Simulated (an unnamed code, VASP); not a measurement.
# One calculation of TlPd3, two programs

```
Tl Pd
1.0
    -2.09373    2.09373    3.74850
     2.09373   -2.09373    3.74850
     2.09373    2.09373   -3.74850
Tl Pd
1 3
Direct
  0.00000 0.00000 0.00000
  0.75000 0.25000 0.50000
  0.25000 0.75000 0.50000
  0.50000 0.50000 0.00000
```

Change from the starting cell: equal xx and yy strain of +1 %.

Alike in both runs: task single point; functional PBEsol; k mesh 12 × 12 × 12; occupations fermi-dirac, width 0.08 eV; no spin polarisation.

|  | VASP | unnamed code |
| --- | --- | --- |
| version | VASP 6.6.1 | unnamed code |
| potentials or method | VASP PAW PBE potentials, release 64 (Tl_d, Pd), cutoff 520 eV | all-electron LAPW, scalar-relativistic |

VASP gave:

```
pressure (GPa)                                                : -3.2
traceless stress, the component that is largest in VASP (GPa) : 0.41
```

Problem. Estimate the unnamed code's values.

Solution. Pressure (GPa): -3.1; traceless stress, the component that is largest in VASP (GPa): 0.42.

VASP's potentials were made for PBE, not for PBEsol. The unnamed code ran all-electron here, and VASP with PAW potentials.

Neither program's run includes spin-orbit coupling.

How long it took:

|  | VASP | unnamed code |
| --- | --- | --- |
| wall time | not given | 6.7 min |
| run on | 1 core | 1 thread |
| processor | AMD EPYC 9R45 (Zen 5) | Arm Neoverse V2 |
| launch command | `mpirun -np 1 vasp_std > vasp.out` | `dft run input.yaml --threads 1 --pin off --max-ram 4096MiB --backend cpu --events-out ev --progress --plain --runs-dir out` |

Each time is that of a single run on a shared host, so it is rough. A time includes anything else that the run computed. The unnamed code was a development build.
